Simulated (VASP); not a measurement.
# ZrNbSe3 (Pm-3m) in VASP: further runs

Runs on ZrNbSe3. Level: PBE. Tasks: single point, relaxation of cell and atoms.

Program: VASP 6.6.1. These are calculated values, not measurements. Logs are shortened: lines on timing, memory, paths and dates and some standing lists are left out, and cuts for length are marked.

## Step 1: The cell of the first run

Symmetry: Pm-3m, No. 221, cubic system. The conventional cell has a = 4.684 Å, b = 4.684 Å, c = 4.684 Å, α = 90.00°, β = 90.00°, γ = 90.00°. Within 4.4 Å of Zr (site symmetry m-3m) lie 12 Se at 3.31 Å and 8 Nb at 4.06 Å. Within 3.1 Å of Nb (site symmetry m-3m) lie 6 Se at 2.34 Å. Within 3.1 Å of Se (site symmetry 4/mmm) lie 2 Nb at 2.34 Å.

The cell was generated, and may not be a known phase.

## Step 2: Single point, PBE, collinear spin

Input file INCAR:

```
PREC = Accurate
ENCUT = 520
EDIFF = 1E-7
ISMEAR = 0
SIGMA = 0.1
LREAL = F
LASPH = T
NELM = 150
ALGO = Normal
ISIF = 2
LWAVE = F
LCHARG = F
ISPIN = 2
MAGMOM = 0.85 0.07 -0.03 -0.03 -0.03
LORBIT = 11
LMAXMIX = 4
GGA = PE
NBANDS = 34
```

Input file KPOINTS:

```
regular mesh
0
Gamma
  4 4 4
```

Input file POSCAR:

```
ZrNbSe3
1.0
    4.6842491800      0.0000000000      0.0000000000
    0.0000000000      4.6842491800      0.0000000000
    0.0000000000      0.0000000000      4.6842491800
Zr Nb Se
1 1 3
Direct
    0.5000000000      0.5000000000      0.5000000000
    0.0000000000      0.0000000000      0.0000000000
    0.5000000000      0.0000000000      0.0000000000
    0.0000000000      0.0000000000      0.5000000000
    0.0000000000      0.5000000000      0.0000000000
```

Potentials or basis: VASP PAW PBE potentials, release 64 (Zr_sv, Nb_sv, Se).

Started as:

```sh
$ cat potpaw_PBE.64/Zr_sv/POTCAR potpaw_PBE.64/Nb_sv/POTCAR potpaw_PBE.64/Se/POTCAR > POTCAR
$ mpirun -np 1 vasp_std > vasp.out
```

OUTCAR:

```text
PREC = Accurate
   ENCUT = 520
   EDIFF = 1E-7
   ISMEAR = 0
   LREAL = F
   LASPH = T
   NELM = 150
   ISIF = 2
   ISPIN = 2
   LORBIT = 11
   GGA = PE

 ion  position               nearest neighbor table
   1  0.500  0.500  0.500-   3 3.31   4 3.31   5 3.31   3 3.31   5 3.31   3 3.31   4 3.31   3 3.31
                             4 3.31   5 3.31   5 3.31   4 3.31
   2  0.000  0.000  0.000-   3 2.34   4 2.34   5 2.34   4 2.34   5 2.34   3 2.34
   3  0.500  0.000  0.000-   2 2.34   2 2.34   1 3.31   1 3.31   1 3.31   1 3.31
   4  0.000  0.000  0.500-   2 2.34   2 2.34   1 3.31   1 3.31   1 3.31   1 3.31
   5  0.000  0.500  0.000-   2 2.34   2 2.34   1 3.31   1 3.31   1 3.31   1 3.31

  LATTYP: Found a simple cubic cell.
 ALAT       =     4.6842491800

  Lattice vectors:

 A1 = (   4.6842491800,   0.0000000000,   0.0000000000)
 A2 = (   0.0000000000,   4.6842491800,   0.0000000000)
 A3 = (   0.0000000000,   0.0000000000,   4.6842491800)

Analysis of symmetry for initial positions (statically):
=====================================================================
 Subroutine PRICEL returns:
 Original cell was already a primitive cell.

 Routine SETGRP: Setting up the symmetry group for a
 simple cubic supercell.

 Subroutine GETGRP returns: Found 48 space group operations
 (whereof 48 operations were pure point group operations)
 out of a pool of 48 trial point group operations.

The static configuration has the point symmetry O_h .

Analysis of symmetry for dynamics (positions and initial velocities):
=====================================================================
 Subroutine PRICEL returns:
 Original cell was already a primitive cell.

 Routine SETGRP: Setting up the symmetry group for a
 simple cubic supercell.

 Subroutine GETGRP returns: Found 48 space group operations
 (whereof 48 operations were pure point group operations)
 out of a pool of 48 trial point group operations.

The dynamic configuration has the point symmetry O_h .

Analysis of structural, dynamic, and magnetic symmetry:
=====================================================================
 Subroutine PRICEL returns:
 Original cell was already a primitive cell.

 Routine SETGRP: Setting up the symmetry group for a
 simple cubic supercell.

 Subroutine GETGRP returns: Found 48 space group operations
 (whereof 48 operations were pure point group operations)
 out of a pool of 48 trial point group operations.

[... 119 lines left out ...]
   IVDW    =     0    specifies the selected vdW correction
   LEPSILON=     F    determine dielectric tensor
   LRPA    =     F    only Hartree local field effects (RPA)
 spin polarized calculation
 Gauss-broadening in eV      SIGMA  =   0.10
  energy-cutoff  :      520.00
  volume of cell :      102.78
 maximum number of plane-waves:      2800
 NGX is ok and might be reduce to    36

 number of electron      43.0000008 magnetization       1.0144844

 Free energy of the ion-electron system (eV)
  ---------------------------------------------------
  ext. energy  EPLUGINS =         0.00000000
  ---------------------------------------------------
  free energy    TOTEN  =       -28.09914468 eV

  energy without entropy =      -28.07482891  energy(sigma->0) =      -28.08698679

 E-fermi :   8.2750     XC(G=0): -10.7682

 val. band max:        8.2747799538   @ k =   0.5000   0.0000   0.0000
 cond. band min:       8.2915526013   @ k =   0.2500   0.0000   0.0000
 fundamental gap:      0.0167726476
 Fermi energy:         8.2750310146

 spin component 1

 k-point     1 :       0.0000    0.0000    0.0000
  band No.  band energies     occupation
      1     -47.3736      1.00000
      2     -42.5076      1.00000
      3     -23.7242      1.00000
      4     -23.7242      1.00000
      5     -23.7242      1.00000
      6     -20.5176      1.00000
[... 349 lines left out ...]
     32      15.0735      0.00000
     33      16.1163      0.00000
 Fermi energy:         8.2750310146

 spin component 2

 k-point     1 :       0.0000    0.0000    0.0000
  band No.  band energies     occupation
      1     -47.3150      1.00000
      2     -42.0610      1.00000
      3     -23.6577      1.00000
      4     -23.6577      1.00000
      5     -23.6577      1.00000
      6     -19.9891      1.00000
[... 349 lines left out ...]
     32      15.1445      0.00000
     33      16.1068      0.00000
 [bands above 33 left out]

------------------------ aborting loop because EDIFF is reached ----------------------------------------

  FORCE on cell =-STRESS in cart. coord.  units (eV):
  Direction    XX          YY          ZZ          XY          YZ          ZX
  --------------------------------------------------------------------------------------
  -------------------------------------------------------------------------------------
  Total       14.0693973     14.0693973     14.0693973      0.0000000     -0.0000000      0.0000000
  in kB      219.3138745    219.3138745    219.3138745      0.0000000     -0.0000000      0.0000000
  external PRESSURE =     219.3138745 kB  Pullay stress =       0.0000000 kB

 VOLUME and BASIS-vectors are now :
 -----------------------------------------------------------------------------
  energy-cutoff  :      520.00
  volume of cell :      102.78
      direct lattice vectors                 reciprocal lattice vectors
     4.684249180  0.000000000  0.000000000     0.213481384  0.000000000  0.000000000
     0.000000000  4.684249180  0.000000000     0.000000000  0.213481384  0.000000000
     0.000000000  0.000000000  4.684249180     0.000000000  0.000000000  0.213481384

 POSITION                                       TOTAL-FORCE (eV/Angst)
 -----------------------------------------------------------------------------------
      2.34212      2.34212      2.34212         0.000000      0.000000      0.000000
      0.00000      0.00000      0.00000         0.000000      0.000000      0.000000
      2.34212      0.00000      0.00000         0.000000      0.000000      0.000000
      0.00000      0.00000      2.34212         0.000000      0.000000      0.000000
      0.00000      2.34212      0.00000         0.000000      0.000000      0.000000
 -----------------------------------------------------------------------------------
    total drift:                                0.000000      0.000000      0.000000

  FREE ENERGIE OF THE ION-ELECTRON SYSTEM (eV)
  ---------------------------------------------------
  free  energy   TOTEN  =       -28.0991446792 eV

  energy  without entropy=      -28.0748289102  energy(sigma->0) =      -28.08698679

 total charge

# of ion       s       p       d       tot
------------------------------------------
    1        2.090   5.903   1.571   9.565
    2        2.196   6.105   2.743  11.044
    3        1.476   2.467   0.076   4.019
    4        1.476   2.467   0.076   4.019
    5        1.476   2.467   0.076   4.019
--------------------------------------------------
tot          8.713  19.410   4.543  32.666

 magnetization (x)

# of ion       s       p       d       tot
------------------------------------------
    1        0.022   0.003   0.668   0.693
    2        0.002   0.002   0.085   0.089
    3        0.001  -0.037   0.004  -0.031
    4        0.001  -0.037   0.004  -0.031
    5        0.001  -0.037   0.004  -0.031
--------------------------------------------------
tot          0.029  -0.105   0.766   0.690
```

OSZICAR:

```text
N       E                     dE             d eps       ncg     rms          rms(c)
DAV:   1     0.373596084221E+03    0.37360E+03   -0.20899E+04  1360   0.118E+03
DAV:   2    -0.154412589002E+01   -0.37514E+03   -0.35713E+03  1710   0.364E+02
DAV:   3    -0.302496008582E+02   -0.28705E+02   -0.27967E+02  2120   0.847E+01
[... 17 lines left out ...]
DAV:  21    -0.280991447609E+02   -0.30853E-06   -0.23556E-06  1636   0.812E-03    0.230E-03
DAV:  22    -0.280991444597E+02    0.30124E-06   -0.11529E-06  1680   0.474E-03    0.196E-03
DAV:  23    -0.280991445813E+02   -0.12165E-06   -0.29279E-06  1452   0.706E-03    0.114E-03
DAV:  24    -0.280991447188E+02   -0.13752E-06   -0.69399E-07  1380   0.342E-03    0.607E-04
DAV:  25    -0.280991446792E+02    0.39649E-07   -0.22132E-07  1258   0.198E-03
   1 F= -.28099145E+02 E0= -.28086987E+02  d E =-.243158E-01  mag=     1.0146
```

Wall time 58 s (1 thread of Intel Xeon 6975P-C (Granite Rapids), shared host); peak memory 0.26 GiB.

What came out:

```yaml
Free_energy: -28.0991 eV
Pressure: 21.9 GPa
Band_gap_on_the_k_mesh: zero (filled and empty bands overlap)
Net_moment: 1.01 μB per cell
Site_moments: Zr +0.69; Nb +0.09; Se -0.03 μB
Valence_electrons_inside_the_program's_atomic_spheres: Zr 9.56; Nb 11.04; Se 4.02
```

Caveat: the cell stands under pressure.

## Step 3: Single point, PBE, collinear spin

This run uses another cell than the first one, of 25.01 Å³/atom.

Input file INCAR:

```
PREC = Accurate
ENCUT = 520
EDIFF = 1E-6
ISMEAR = 0
SIGMA = 0.1
LREAL = False
LASPH = True
NELM = 150
ALGO = Normal
ISIF = 2
LWAVE = False
LCHARG = False
ISPIN = 2
MAGMOM = 1.7 0.6 -0.06 -0.06 -0.06
LORBIT = 11
LMAXMIX = 4
GGA = PE
NBANDS = 34
```

KPOINTS is that of step 2.

Changes to POSCAR since step 2:

```diff
@@ -2,5 +2,5 @@
 1.0
-    4.6842491800      0.0000000000      0.0000000000
-    0.0000000000      4.6842491800      0.0000000000
-    0.0000000000      0.0000000000      4.6842491800
+    5.0008382661      0.0000000000      0.0000000000
+    0.0000000000      5.0008382661      0.0000000000
+    0.0000000000      0.0000000000      5.0008382661
 Zr Nb Se
```

Potentials or basis: VASP PAW PBE potentials, release 64 (Zr_sv, Nb_sv, Se).

Started as:

```sh
$ cat potpaw_PBE.64/Zr_sv/POTCAR potpaw_PBE.64/Nb_sv/POTCAR potpaw_PBE.64/Se/POTCAR > POTCAR
$ mpirun -np 1 vasp_std > vasp.out
```

It took 81 s on 1 thread of Intel Xeon 6975P-C (Granite Rapids), shared host; peak memory 0.31 GiB.

The run converged. Its results:

```yaml
Free_energy: -29.3769 eV
Pressure: -0.1 GPa
Net_moment: 2.62 μB per cell
Site_moments: Zr +1.31; Nb +0.65; Se -0.06 μB
Valence_electrons_inside_the_program's_atomic_spheres: Zr 9.54; Nb 10.65; Se 3.89
```

Levels at points of the mesh, in eV from the Fermi level:
Spin up:
| k point | band 19 | band 20 | band 21 | band 22 | band 23 | band 24 | band 25 | band 26 | band 27 | band 28 |
| --- | --- | --- | --- | --- | --- | --- | --- | --- | --- | --- |
| (0.00, 0.00, 0.00) | -1.74 | -1.74 | -1.19 | -1.19 | -1.19 | -0.89 | -0.89 | -0.61 | 0.08 | 0.08 |
| (0.50, 0.00, 0.00) | -1.70 | -1.70 | -1.49 | -0.27 | -0.16 | 0.77 | 0.85 | 1.01 | 1.01 | 1.12 |
| (0.50, 0.50, 0.00) | -3.19 | -1.10 | -0.40 | 0.04 | 0.17 | 0.17 | 0.53 | 0.82 | 1.55 | 1.77 |
| (0.50, 0.50, 0.50) | -0.52 | -0.52 | -0.52 | -0.12 | -0.12 | -0.12 | 0.01 | 0.01 | 0.97 | 0.97 |
Spin down:
| k point | band 16 | band 17 | band 18 | band 19 | band 20 | band 21 | band 22 | band 23 | band 24 | band 25 |
| --- | --- | --- | --- | --- | --- | --- | --- | --- | --- | --- |
| (0.00, 0.00, 0.00) | -2.14 | -2.14 | -1.19 | -1.19 | -1.19 | -1.10 | -1.10 | -1.10 | 0.28 | 0.28 |
| (0.50, 0.00, 0.00) | -3.85 | -3.85 | -3.06 | -1.62 | -1.62 | -0.89 | 0.82 | 1.05 | 1.27 | 1.52 |
| (0.50, 0.50, 0.00) | -3.99 | -3.15 | -3.15 | -3.14 | -0.86 | 0.85 | 1.08 | 1.08 | 1.11 | 1.55 |
| (0.50, 0.50, 0.50) | -5.04 | -5.04 | -0.61 | -0.61 | -0.61 | 0.38 | 0.95 | 0.95 | 0.95 | 1.49 |

## Step 4: Relaxation of cell and atoms, PBE, collinear spin

Input file INCAR:

```
PREC     = Accurate       # precision mode
ENCUT    = 600            # plane-wave cutoff, eV
EDIFF    = 1E-7           # SCF threshold, eV
ISMEAR   = 0              # smearing method
SIGMA    = 0.1            # smearing width, eV
LREAL    = F              # projectors in reciprocal space
LASPH    = T              # aspherical terms in the spheres
NELM     = 150            # most SCF steps
ALGO     = Normal         # electronic algorithm
ISIF     = 3              # what is computed and relaxed
LWAVE    = F              # write WAVECAR
LCHARG   = F              # write CHGCAR
ISPIN    = 2              # spin polarisation
MAGMOM   = 1.7 0.6 -0.06 -0.06 -0.06 # initial moments
LORBIT   = 11             # projections on sites
LMAXMIX  = 4              # l up to which the mixer works
GGA      = PE             # functional
IBRION   = 2              # ionic algorithm
NSW      = 90             # ionic steps
EDIFFG   = -0.04          # ionic threshold
```

KPOINTS is that of step 3.

Changes to POSCAR since step 3:

```diff
@@ -2,5 +2,5 @@
 1.0
-    5.0008382661      0.0000000000      0.0000000000
-    0.0000000000      5.0008382661      0.0000000000
-    0.0000000000      0.0000000000      5.0008382661
+    4.6842491800      0.0000000000      0.0000000000
+    0.0000000000      4.6842491800      0.0000000000
+    0.0000000000      0.0000000000      4.6842491800
 Zr Nb Se
```

Started as:

```sh
$ cat potpaw_PBE.64/Zr_sv/POTCAR potpaw_PBE.64/Nb_sv/POTCAR potpaw_PBE.64/Se/POTCAR > POTCAR
$ mpirun -np 1 vasp_std > vasp.out
```

Wall time 3.6 min (1 thread of Intel Xeon 6975P-C (Granite Rapids), shared host); peak memory 0.32 GiB.

The run converged. Its results:

| Quantity | Value |
| --- | --- |
| Free energy | -29.3715 eV |
| Relaxed volume | 25.06 Å³/atom |
| Relaxed cell | a = 5.004 Å, b = 5.004 Å, c = 5.004 Å, α = 90.00°, β = 90.00°, γ = 90.00° |
| Space group after relaxing (to 0.1 Å) | Pm-3m (No. 221) |
| Energy gained by relaxing | 254.5 meV/atom |
| Ionic steps | 3 |
| Pressure after relaxing | -0.2 GPa |
| Net moment | 2.62 μB per cell |
| Site moments | Zr +1.31; Nb +0.65; Se -0.06 μB |
| Valence electrons inside the program's atomic spheres | Zr 9.54; Nb 10.65; Se 3.89 |

The path:
| step | energy change (eV) | largest force (eV/Å) | pressure (GPa) | volume (Å³) |
| --- | --- | --- | --- | --- |
| 1 | 0.0000 | 0.0000 | 21.94 | 102.78 |
| 2 | -0.3652 | 0.0000 | -9.53 | 150.60 |
| 3 | -1.2723 | 0.0000 | -0.21 | 125.31 |

Final structure:
```
Zr Nb Se
1.0
     5.00410    0.00000    0.00000
     0.00000    5.00410    0.00000
     0.00000    0.00000    5.00410
Zr Nb Se
1 1 3
Cartesian
  2.5021 2.5021 2.5021
  0.0000 0.0000 0.0000
  2.5021 0.0000 0.0000
  0.0000 0.0000 2.5021
  0.0000 2.5021 0.0000
```

Levels at points of the mesh, in eV from the Fermi level:
Spin up:
```tsv
k point	band 21	band 22	band 23	band 24	band 25	band 26
(0.00, 0.00, 0.00)	-1.19	-1.19	-1.19	-0.88	-0.88	-0.61
(0.50, 0.00, 0.00)	-1.49	-0.27	-0.16	0.77	0.84	1.11
(0.50, 0.50, 0.00)	-0.39	0.04	0.17	0.17	0.52	0.82
(0.50, 0.50, 0.50)	-0.52	-0.12	-0.12	-0.12	0.01	0.96
```
Spin down:
```tsv
k point	band 18	band 19	band 20	band 21	band 22	band 23
(0.00, 0.00, 0.00)	-1.19	-1.19	-1.19	-1.09	-1.09	-1.09
(0.50, 0.00, 0.00)	-3.05	-1.62	-1.62	-0.88	0.83	1.05
(0.50, 0.50, 0.00)	-3.15	-3.14	-0.86	0.85	1.08	1.08
(0.50, 0.50, 0.50)	-0.61	-0.61	-0.61	0.38	0.95	0.95
```

Caveat: the volume moved by over 15 % at a fixed basis, so the end points are rough; the highest band is partly filled, so the run has too few bands.

## Step 5: Single point, PBE, collinear spin

This run uses another cell than the first one, of 24.83 Å³/atom.

Input file INCAR:

```
SYSTEM = ZrNbSe3
PREC = Accurate
ENCUT = 520
EDIFF = 1E-6
ISMEAR = 0
SIGMA = 0.1
LREAL = .FALSE.
LASPH = .TRUE.
NELM = 150
ALGO = Normal
ISIF = 2
LWAVE = .FALSE.
LCHARG = .TRUE.
ISPIN = 2
MAGMOM = 1.7 0.6 0 0 0
LORBIT = 11
LMAXMIX = 4
GGA = PE
LELF = .TRUE.
LVHAR = .TRUE.
NBANDS = 34
```

Input file KPOINTS:

```
Automatic mesh
0
G
  8 8 8
  0 0 0
```

Changes to POSCAR since step 4:

```diff
@@ -2,5 +2,5 @@
 1.0
-    4.6842491800      0.0000000000      0.0000000000
-    0.0000000000      4.6842491800      0.0000000000
-    0.0000000000      0.0000000000      4.6842491800
+    4.9887574891      0.0000000000      0.0000000000
+    0.0000000000      4.9887574891      0.0000000000
+    0.0000000000      0.0000000000      4.9887574891
 Zr Nb Se
```

Started as:

```sh
$ cat potpaw_PBE.64/Zr_sv/POTCAR potpaw_PBE.64/Nb_sv/POTCAR potpaw_PBE.64/Se/POTCAR > POTCAR
$ mpirun -np 1 vasp_std > vasp.out
```

It took 2.8 min on 1 thread of Intel Xeon 6975P-C (Granite Rapids), shared host; peak memory 0.44 GiB.

The run converged. Its results:

```yaml
Free_energy: -29.4786 eV
Pressure: 0.0 GPa
Net_moment: 2.07 μB per cell
Site_moments: Zr +1.23; Nb +0.32; Se -0.06 μB
Valence_electrons_inside_the_program's_atomic_spheres: Zr 9.53; Nb 10.66; Se 3.89
```

Levels at points of the mesh, in eV from the Fermi level:
Spin up:
| k point | band 21 | band 22 | band 23 | band 24 | band 25 | band 26 |
| --- | --- | --- | --- | --- | --- | --- |
| (0.00, 0.00, 0.00) | -1.17 | -1.17 | -1.17 | -0.95 | -0.95 | -0.59 |
| (0.50, 0.00, 0.00) | -1.35 | -0.24 | -0.23 | 0.81 | 0.86 | 1.15 |
| (0.50, 0.50, 0.00) | -0.43 | 0.08 | 0.27 | 0.27 | 0.64 | 0.79 |
| (0.50, 0.50, 0.50) | -0.51 | -0.08 | -0.08 | -0.08 | -0.06 | -0.06 |
Spin down:
```tsv
k point	band 18	band 19	band 20	band 21	band 22	band 23
(0.00, 0.00, 0.00)	-1.27	-1.27	-1.27	-1.18	-1.18	-1.18
(0.50, 0.00, 0.00)	-3.08	-1.62	-1.62	-1.06	0.70	1.00
(0.50, 0.50, 0.00)	-3.17	-3.15	-0.86	0.75	0.92	0.92
(0.50, 0.50, 0.50)	-0.60	-0.60	-0.60	0.32	0.83	0.83
```

## Step 6: The runs side by side

```tsv
task	cell	k mesh	cutoff (eV)	gap on the mesh (eV)	pressure (GPa)	moment (μB)
single point	a = 4.684 Å, 5 atoms	4 × 4 × 4	520	none	21.9	1.01
single point	a = 5.001 Å, 5 atoms	4 × 4 × 4	520	none	-0.1	2.62
relaxation of cell and atoms	relaxed from a = 4.684 Å, 5 atoms	4 × 4 × 4	600	-	-0.2	2.62
single point	a = 4.989 Å, 5 atoms	8 × 8 × 8	520	none	0.0	2.07
```

Alike in all rows: level PBE; potentials or basis VASP PAW PBE potentials, release 64 (Zr_sv, Nb_sv, Se); spin collinear; smearing gaussian 0.1 eV.

Caveats: the cell stands under pressure (at least some runs); the volume moved by over 15 % at a fixed basis, so the end points are rough (at least some runs); the highest band is partly filled, so the run has too few bands (at least some runs).

Total energies depend on the potentials used, so only differences within one code and one set of settings carry meaning.

The gap in the log of VASP goes by the Fermi energy; the results here count the filled bands.